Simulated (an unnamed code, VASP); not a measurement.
# Two plane-wave programs on Ga

```
Ga
1.0
     3.94349   -2.43051    0.01431
     3.94349    2.43051   -0.01431
     0.00000   -0.02760    4.72007
Ga
4
Direct
  0.99758 0.33343 0.25274
  0.33343 0.99758 0.74726
  0.00831 0.66068 0.74807
  0.66068 0.00831 0.25193
```

Alike in both runs: task single point; functional PBEsol; k mesh 10 × 10 × 8; occupations gaussian, width 0.1 eV; no spin polarisation.

```csv
,VASP,unnamed code
version,VASP 6.6.1,unnamed code
potentials or method,"VASP PAW PBE potentials, release 64 (Ga_d)","scalar-relativistic, plane waves, PAW"
plane-wave cutoff (eV),520,420
valence electrons in the cell,52,52
```

VASP gave:

* gap on the k mesh at the Fermi level (eV): none
* pressure (GPa): -5.1
* traceless stress, the component that is largest in VASP (GPa): 0.29
* rms of the force components (eV/Å): 0.115

Q: Estimate the unnamed code's values.

A: gap on the k mesh at the Fermi level (eV): none; pressure (GPa): -5.0; traceless stress, the component that is largest in VASP (GPa): 0.28; rms of the force components (eV/Å): 0.114.

VASP's potentials were made for PBE, not for PBEsol. Atom by atom the forces differ by 0.001 eV/Å (rms over components). A gap of «none» marks a metal or a gap that the smearing closes. The functional is the same, so the differences come from potentials, cutoffs and numerics.
